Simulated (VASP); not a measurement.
# GaP (F-43m) in VASP: further runs, part 2 of 2

VASP 6.6.1. The steps go on from the part before.

## Step 4: Single point, LDA

This run uses another cell than the first one, of 15.87 Å³/atom.

INCAR reads:

```
SYSTEM = GaP
ALGO = Normal ; EDIFF = 1E-6
ENCUT = 500 ; GGA = CA
GGA_COMPAT = .FALSE. ; ISIF = 2
ISMEAR = 0 ; LASPH = .TRUE.
LCHARG = .FALSE. ; LREAL = .FALSE.
LWAVE = .FALSE. ; NBANDS = 16
NELM = 120 ; PREC = Accurate
SIGMA = 0.01
```

KPOINTS reads:

```
k-points
0
G
  10 10 10
  0 0 0
```

POSCAR reads:

```
GaP
1.0
    0.0000000000      2.5129852108      2.5129852108
    2.5129852108      0.0000000000      2.5129852108
    2.5129852108      2.5129852108      0.0000000000
Ga P
1 1
Direct
    0.0000000000      0.0000000000      0.0000000000
    0.7500000000      0.7500000000      0.7500000000
```

Potentials or basis: VASP PAW LDA potentials, release 64 (Ga_d, P).

Command:

```
cat potpaw_LDA.64/Ga_d/POTCAR potpaw_LDA.64/P/POTCAR > POTCAR
mpirun -np 1 vasp_std > vasp.out
```

OUTCAR:

```text
SYSTEM = GaP
   EDIFF = 1E-6
   ENCUT = 500
   GGA = CA
   ISIF = 2
   ISMEAR = 0
   LASPH = .TRUE.
   LREAL = .FALSE.
   NELM = 120
   PREC = Accurate

 ion  position               nearest neighbor table
   1  0.000  0.000  0.000-   2 2.18   2 2.18   2 2.18   2 2.18
   2  0.750  0.750  0.750-   1 2.18   1 2.18   1 2.18   1 2.18

  LATTYP: Found a face centered cubic cell.
 ALAT       =     5.0259704216

  Lattice vectors:

 A1 = (   0.0000000000,   2.5129852108,   2.5129852108)
 A2 = (   2.5129852108,   0.0000000000,   2.5129852108)
 A3 = (   2.5129852108,   2.5129852108,   0.0000000000)

Analysis of symmetry for initial positions (statically):
=====================================================================
 Subroutine PRICEL returns:
 Original cell was already a primitive cell.

 Routine SETGRP: Setting up the symmetry group for a
 face centered cubic supercell.

 Subroutine GETGRP returns: Found 24 space group operations
 (whereof 24 operations were pure point group operations)
 out of a pool of 48 trial point group operations.

The static configuration has the point symmetry T_d .

Analysis of symmetry for dynamics (positions and initial velocities):
=====================================================================
 Subroutine PRICEL returns:
 Original cell was already a primitive cell.

 Routine SETGRP: Setting up the symmetry group for a
 face centered cubic supercell.

 Subroutine GETGRP returns: Found 24 space group operations
 (whereof 24 operations were pure point group operations)
 out of a pool of 48 trial point group operations.

The dynamic configuration has the point symmetry T_d .

 Subroutine INISYM returns: Found 24 space group operations
 (whereof 24 operations are pure point group operations),
 and found     1 'primitive' translations

----------------------------------------------------------------------------------------

                                     Primitive cell

  volume of cell :      31.7395

  direct lattice vectors                    reciprocal lattice vectors
     0.000000000  2.512985211  2.512985211    -0.198966551  0.198966551  0.198966551
     2.512985211  0.000000000  2.512985211     0.198966551 -0.198966551  0.198966551
     2.512985211  2.512985211  0.000000000     0.198966551  0.198966551 -0.198966551

  length of vectors
     3.553897767  3.553897767  3.553897767     0.344620175  0.344620175  0.344620175

  position of ions in fractional coordinates (direct lattice)
     0.000000000  0.000000000  0.000000000
     0.750000000  0.750000000  0.750000000

  ion indices of the primitive-cell ions
   primitive index   ion index
                 1           1
                 2           2

----------------------------------------------------------------------------------------

 KPOINTS: k-points

Automatic generation of k-mesh.
 Grid dimensions read from file:
 generate k-points for:   10   10   10

 Generating k-lattice:

  Cartesian coordinates                     Fractional coordinates (reciprocal lattice)
    -0.019896655  0.019896655  0.019896655     0.100000000  0.000000000  0.000000000
     0.019896655 -0.019896655  0.019896655     0.000000000  0.100000000  0.000000000
     0.019896655  0.019896655 -0.019896655     0.000000000  0.000000000  0.100000000

  Length of vectors
     0.034462018  0.034462018  0.034462018

  Shift w.r.t. Gamma in fractional coordinates (k-lattice)
     0.000000000  0.000000000  0.000000000

 Subroutine IBZKPT returns following result:
 ===========================================

 Found     47 irreducible k-points:

 Following reciprocal coordinates:
            Coordinates               Weight
  0.000000  0.000000  0.000000      1.000000
  0.100000  0.000000  0.000000      8.000000
  0.200000  0.000000  0.000000      8.000000
  0.300000  0.000000  0.000000      8.000000
  0.400000  0.000000  0.000000      8.000000
  0.500000  0.000000  0.000000      4.000000
[... 16 lines left out ...]
  0.300000  0.300000  0.000000      6.000000
  0.400000  0.300000  0.000000     24.000000
 [... further k-points ...]
   k-points           NKPTS =     47   k-points in BZ     NKDIM =     47   number of bands    NBANDS=     16
   number of dos      NEDOS =    301   number of ions     NIONS =      2
   total plane-waves  NPLWV =  21952
   dimension x,y,z NGX =    28 NGY =   28 NGZ =   28
   dimension x,y,z NGXF=    56 NGYF=   56 NGZF=   56
   ions per type =               1   1
   NGX,Y,Z   is equivalent  to a cutoff of  13.10, 13.10, 13.10 a.u.
   NGXF,Y,Z  is equivalent  to a cutoff of  26.20, 26.20, 26.20 a.u.
 SYSTEM =  GaP
   PREC   = accura    normal or accurate (medium, high low for compatibility)
   ISTART =      0    job   : 0-new  1-cont  2-samecut
   ICHARG =      2    charge: 1-file 2-atom 10-const
   ISPIN  =      1    spin polarized calculation?
   LNONCOLLINEAR =      F non collinear calculations
   LSORBIT =      F    spin-orbit coupling
   LASPH  =      T    aspherical Exc in radial PAW
   ENCUT  =  500.0 eV  36.75 Ry    6.06 a.u.   6.48  6.48  6.48*2*pi/ulx,y,z
   NELM   =    120;   NELMIN=  2; NELMDL= -5     # of ELM steps
   EDIFF  = 0.1E-05   stopping-criterion for ELM
   LREAL  =      F    real-space projection
   EDIFFG = 0.1E-04   stopping-criterion for IOM
   NSW    =      0    number of steps for IOM
   IBRION =     -1    ionic relax: 0-MD 1-quasi-New 2-CG
   NFREE  =      0    steps in history (QN), initial steepest desc. (CG)
   ISIF   =      2    stress and relaxation
   ISYM   =      2    0-nonsym 1-usesym 2-fastsym
   POTIM  = 0.5000    time-step for ionic-motion
   TEBEG  =    0.0;   TEEND  =   0.0 temperature during run
   PSTRESS=    0.0 pullay stress
   NELECT =      18.0000    total number of electrons
   NUPDOWN=      -1.0000    fix difference up-down
   EMIN   =  10.00;   EMAX   =-10.00  energy-range for DOS
   EFERMI =   0.00;   METHOD = LEGACY
   ISMEAR =     0;   SIGMA  =   0.01  broadening in eV -4-tet -1-fermi 0-gaus
   EFERMI_NEDOS =   21; number of points for ismear=-14 and -15
   IALGO  =     38    algorithm
   IMIX   =      4    mixing-type and parameters
     AMIX     =   0.40;   BMIX     =  1.00
     AMIX_MAG =   1.60;   BMIX_MAG =  1.00
  volume/ion in A,a.u.               =      15.87       107.09
  Fermi-wavevector in a.u.,A,eV,Ry     =   1.355082  2.560735 24.983678  1.836249
  Thomas-Fermi vector in A             =   2.482200
   LORBIT       =      0    0 simple, 1 ext, 2 COOP (PROOUT), +10 PAW based schemes
   GGA     = CA    functional components
   LHFCALC =     F    Hartree Fock is set to
   AEXX    =    0.0000 exact exchange contribution
   IVDW    =     0    specifies the selected vdW correction
   LEPSILON=     F    determine dielectric tensor
   LRPA    =     F    only Hartree local field effects (RPA)
 non-spin polarized calculation
 Gauss-broadening in eV      SIGMA  =   0.01
  energy-cutoff  :      500.00
  volume of cell :       31.74
 maximum number of plane-waves:       829
 NGX is ok and might be reduce to    28

 number of electron      17.9999996 magnetization

 Free energy of the ion-electron system (eV)
  ---------------------------------------------------
  ext. energy  EPLUGINS =         0.00000000
  ---------------------------------------------------
  free energy    TOTEN  =        -9.86733762 eV

  energy without entropy =       -9.86733762  energy(sigma->0) =       -9.86733762

 E-fermi :   7.5100     XC(G=0): -11.2938

 val. band max:        7.3766176054   @ k =   0.0000   0.0000   0.0000
 cond. band min:       8.2831438989   @ k =   0.5000   0.5000   0.0000
 fundamental gap:      0.9065262935
 Fermi energy:         7.5099849501

 k-point     1 :       0.0000    0.0000    0.0000
  band No.  band energies     occupation
      1      -8.0170      2.00000
      2      -8.0170      2.00000
      3      -8.0170      2.00000
      4      -7.8205      2.00000
      5      -7.8205      2.00000
      6      -7.2513      2.00000
[... 8 lines left out ...]
     15      17.4692      0.00000
     16      17.4692      0.00000

 k-point     2 :       0.1000    0.0000    0.0000
  band No.  band energies     occupation
      1      -8.0504      2.00000
      2      -8.0106      2.00000
      3      -8.0106      2.00000
      4      -7.8208      2.00000
      5      -7.8208      2.00000
      6      -7.0632      2.00000
[... 8 lines left out ...]
     15      16.8511      0.00000
     16      17.7566      0.00000
[... 387 lines left out ...]
      5      -7.7894      2.00000
      6      -5.2849      2.00000
[... 8 lines left out ...]
     15      18.9332      0.00000
     16      23.1105      0.00000

 k-point    24 :       0.4000    0.3000    0.0000
  band No.  band energies     occupation
      1      -8.2150      2.00000
      2      -7.9192      2.00000
      3      -7.9124      2.00000
      4      -7.8854      2.00000
      5      -7.7848      2.00000
      6      -4.5589      2.00000
[... 8 lines left out ...]
     15      19.7762      0.00000
     16      22.8244      0.00000

 [... further k-points ...]
[... 5 lines left out ...]
  --------------------------------------------------------------------------------------
  -------------------------------------------------------------------------------------
  Total        5.9667536      5.9667536      5.9667536     -0.0000000      0.0000000     -0.0000000
  in kB      301.1957890    301.1957890    301.1957890     -0.0000000      0.0000000     -0.0000000
  external PRESSURE =     301.1957890 kB  Pullay stress =       0.0000000 kB

 VOLUME and BASIS-vectors are now :
 -----------------------------------------------------------------------------
  energy-cutoff  :      500.00
  volume of cell :       31.74
      direct lattice vectors                 reciprocal lattice vectors
     0.000000000  2.512985211  2.512985211    -0.198966551  0.198966551  0.198966551
     2.512985211  0.000000000  2.512985211     0.198966551 -0.198966551  0.198966551
     2.512985211  2.512985211  0.000000000     0.198966551  0.198966551 -0.198966551

 POSITION                                       TOTAL-FORCE (eV/Angst)
 -----------------------------------------------------------------------------------
      0.00000      0.00000      0.00000         0.000000     -0.000000     -0.000000
      3.76948      3.76948      3.76948        -0.000000      0.000000      0.000000
 -----------------------------------------------------------------------------------
    total drift:                               -0.000002     -0.000002     -0.000001

  FREE ENERGIE OF THE ION-ELECTRON SYSTEM (eV)
  ---------------------------------------------------
  free  energy   TOTEN  =        -9.8673376215 eV

  energy  without entropy=       -9.8673376215  energy(sigma->0) =       -9.86733762
```

OSZICAR:

```text
N       E                     dE             d eps       ncg     rms          rms(c)
DAV:   1     0.765618554408E+02    0.76562E+02   -0.89613E+03  1624   0.174E+03
DAV:   2    -0.479921631351E+01   -0.81361E+02   -0.77144E+02  1728   0.308E+02
DAV:   3    -0.102516343769E+02   -0.54524E+01   -0.54374E+01  1856   0.627E+01
DAV:   4    -0.103285484918E+02   -0.76914E-01   -0.76892E-01  1912   0.795E+00
DAV:   5    -0.103299077914E+02   -0.13593E-02   -0.13593E-02  1904   0.958E-01    0.584E+00
DAV:   6    -0.995290569997E+01    0.37700E+00   -0.41639E-01  2384   0.141E+01    0.390E+00
DAV:   7    -0.987162780602E+01    0.81278E-01   -0.15215E-01  2112   0.317E+00    0.136E+00
DAV:   8    -0.986749827612E+01    0.41295E-02   -0.15617E-02  1752   0.148E+00    0.435E-01
DAV:   9    -0.986736852117E+01    0.12975E-03   -0.13460E-03  2200   0.398E-01    0.726E-02
DAV:  10    -0.986733346818E+01    0.35053E-04   -0.76456E-05  2160   0.148E-01    0.239E-02
DAV:  11    -0.986733802566E+01   -0.45575E-05   -0.15362E-05  1920   0.508E-02    0.126E-02
DAV:  12    -0.986733762153E+01    0.40413E-06   -0.70803E-07  1360   0.103E-02
   1 F= -.98673376E+01 E0= -.98673376E+01  d E =-.957276E-82
```

It took 41 s on 1 thread of Intel Xeon 8481C, shared host; peak memory 0.15 GiB.

What came out:

* Free energy: -9.8673 eV
* Pressure: 30.1 GPa
* Band gap on the k mesh: 0.91 eV (least direct gap 3.62 eV)

Levels at points of the mesh, in eV from the valence-band top:
```csv
k point,band 7,band 8,band 9,band 10,band 11,band 12
"(0.00, 0.00, 0.00)",0.00,0.00,0.00,3.62,3.62,3.62
"(0.50, 0.00, 0.00)",-8.36,-1.55,-1.55,2.27,4.45,4.45
"(0.50, 0.50, 0.00)",-8.16,-3.69,-3.69,0.91,1.28,12.25
```

Caveat: the cell stands under pressure.

## Step 5: Relaxation of cell and atoms, LDA, target pressure 1 GPa, at which the enthalpy is minimised

This run uses another cell than the first one, of 19.38 Å³/atom.

INCAR reads:

```
PREC = Accurate ; ENCUT = 500
EDIFF = 1E-7 ; ISMEAR = 0
SIGMA = 0.01 ; LREAL = False
LASPH = True ; NELM = 120
ALGO = Normal ; ISIF = 3
LWAVE = False ; LCHARG = False
GGA = CA ; IBRION = 2
NSW = 80 ; EDIFFG = -0.001
PSTRESS = 10.0 ; GGA_COMPAT = False
NELMIN = 4
```

KPOINTS reads:

```
Automatic mesh
0
Gamma
  10 10 10
```

POSCAR reads:

```
GaP
1.0
    0.0000000000      2.6858643208      2.6858643208
    2.6858643208      0.0000000000      2.6858643208
    2.6858643208      2.6858643208      0.0000000000
Ga P
1 1
Direct
    0.0000000000      0.0000000000      0.0000000000
    0.7500000000      0.7500000000      0.7500000000
```

Command:

```
cat potpaw_LDA.64/Ga_d/POTCAR potpaw_LDA.64/P/POTCAR > POTCAR
mpirun -np 1 vasp_std > vasp.out
```

It took 44 s on 1 thread of Intel Xeon 8481C, shared host; peak memory 0.16 GiB.

It converged, with:

```
Free energy                                                : -10.4516 eV
Relaxed volume                                             : 19.40 Å³/atom
Relaxed cell                                               : a = 3.800 Å, b = 3.800 Å, c = 3.800 Å, α = 60.00°, β = 60.00°, γ = 60.00°
Space group after relaxing (to 0.1 Å)                      : F-43m (No. 216)
Energy change on relaxing (the run minimises the enthalpy) : -0.2 meV/atom
Ionic steps                                                : 3
Pressure after relaxing                                    : 1.0 GPa
Band gap on the k mesh                                     : 1.38 eV (least direct gap 1.99 eV)
```

The path:
| step | energy change (eV) | largest force (eV/Å) | pressure (GPa) | volume (Å³) |
| --- | --- | --- | --- | --- |
| 1 | 0.0000 | 0.0000 | 1.13 | 38.75 |
| 2 | -0.0005 | 0.0000 | 0.89 | 38.84 |
| 3 | -0.0003 | 0.0000 | 1.00 | 38.80 |

Final structure:
```
Ga P
1.0
     0.00000    2.68700    2.68700
     2.68700    0.00000    2.68700
     2.68700    2.68700    0.00000
Ga P
1 1
Cartesian
  0.0000 0.0000 0.0000
  4.0305 4.0305 4.0305
```

Levels at points of the mesh, in eV from the valence-band top:
```csv
k point,band 7,band 8,band 9,band 10,band 11,band 12
"(0.00, 0.00, 0.00)",0.00,0.00,0.00,1.99,3.78,3.78
"(0.50, 0.00, 0.00)",-6.96,-1.19,-1.19,1.65,4.62,4.62
"(0.50, 0.50, 0.00)",-7.04,-2.86,-2.86,1.41,1.64,10.78
```

Caveat: the cell is relaxed towards a set pressure, so the run minimises the enthalpy, not the energy. A k mesh can miss the band edges.

## Step 6: The runs side by side

```csv
task,cell,k mesh,gap on the mesh (eV),pressure (GPa)
relaxation of cell and atoms,"relaxed to 20 GPa from a = 3.617 Å, angles 60.0°, 2 atoms",10 × 10 × 10,1.06,20.0
relaxation of cell and atoms,"relaxed to 1 GPa from a = 3.812 Å, angles 60.0°, 2 atoms",8 × 8 × 8,1.41,1.0
single point,"a = 3.554 Å, angles 60.0°, 2 atoms",10 × 10 × 10,0.91,30.1
relaxation of cell and atoms,"relaxed to 1 GPa from a = 3.798 Å, angles 60.0°, 2 atoms",10 × 10 × 10,1.38,1.0
```

Alike in all rows: level LDA; potentials or basis VASP PAW LDA potentials, release 64 (Ga_d, P); no spin polarisation; cutoff (eV) 500; smearing gaussian 0.01 eV.

Caveats: the cell is relaxed towards a set pressure, so the run minimises the enthalpy, not the energy (at least some runs); the cell stands under pressure (at least some runs).

Total energies depend on the potentials used, so only differences within one code and one set of settings carry meaning.
